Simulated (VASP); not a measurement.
**Hf2Pd2Se2Br2O3: single point with PBE**

Hf2Pd2Se2Br2O3:

```
Hf Pd Se Br O
1.0
     5.83477    0.00000    0.00000
    -2.91738    5.05306    0.00000
     0.00000    0.00000    8.63766
Hf Pd Se Br O
2 2 2 2 3
Direct
  0.33333 0.66667 0.54201
  0.66667 0.33333 0.54201
  0.33333 0.66667 0.12880
  0.66667 0.33333 0.12880
  0.33333 0.66667 0.85572
  0.66667 0.33333 0.85572
  0.00000 0.00000 0.13895
  0.00000 0.00000 0.65384
  0.50000 0.00000 0.42963
  0.00000 0.50000 0.42963
  0.50000 0.50000 0.42963
```

| Property | Result |
| --- | --- |
| Program | VASP 6.6.1 |
| Task | single point |
| Functional | PBE |
| Potentials or basis | VASP PAW PBE potentials, release 64 (Hf_pv, Pd, Se, Br, O) |
| Cutoff | 520 eV |
| k mesh | 4 × 4 × 2 |
| Occupations | fermi-dirac, width 0.05 eV |
| Spin | no spin polarisation |

```json
{
  "Pressure": "-3.3 GPa",
  "Largest force": "1.007 eV/Å",
  "Band gap on the k mesh": "zero (bands 42 and 43 overlap by 0.07 eV)"
}
```

Forces on the atoms (eV/Å):
```
Hf   0.001 -0.001 -1.007
Hf  -0.001  0.001 -1.007
Pd   0.000  0.000 -0.251
Pd   0.000  0.000 -0.251
Se   0.000  0.000  0.072
Se   0.000  0.000  0.072
Br   0.000  0.000 -0.010
Br   0.000  0.000 -0.026
O    0.000  0.000  0.803
O    0.000  0.000  0.803
O    0.000  0.000  0.803
```

Stress tensor (GPa, compression positive):
```
-3.04  0.00  0.00
 0.00 -3.04  0.00
 0.00  0.00 -3.73
```

Levels at points of the mesh, in eV from the Fermi level:
| k point | band 39 | band 40 | band 41 | band 42 | band 43 | band 44 | band 45 | band 46 |
| --- | --- | --- | --- | --- | --- | --- | --- | --- |
| (0.00, 0.00, 0.00) | -0.69 | 0.01 | 0.02 | 0.02 | 0.39 | 0.39 | 1.13 | 1.92 |
| (0.50, 0.00, 0.00) | -0.69 | -0.63 | -0.36 | -0.17 | 0.04 | 0.42 | 2.36 | 2.53 |
| (0.50, 0.50, 0.00) | -0.69 | -0.63 | -0.36 | -0.17 | 0.04 | 0.42 | 2.36 | 2.53 |
| (0.00, 0.00, 0.50) | -0.93 | 0.03 | 0.03 | 0.04 | 0.42 | 0.42 | 1.77 | 1.77 |
| (0.50, 0.00, 0.50) | -0.69 | -0.68 | -0.37 | -0.10 | 0.03 | 0.46 | 2.44 | 2.54 |
| (0.50, 0.50, 0.50) | -0.69 | -0.68 | -0.37 | -0.10 | 0.03 | 0.46 | 2.44 | 2.54 |

Run time: 2.2 min on 1 thread of Intel(R) Xeon(R) 6975P-C (Granite Rapids), with other jobs on the host, peak memory 0.5 GiB.

Caveat: the k points lie up to 0.36 Å⁻¹ apart; spin-orbit coupling is left out, which moves the levels of the heavy elements; forces of over 1 eV/Å act on the atoms, so gaps and moduli don't describe the material at rest.
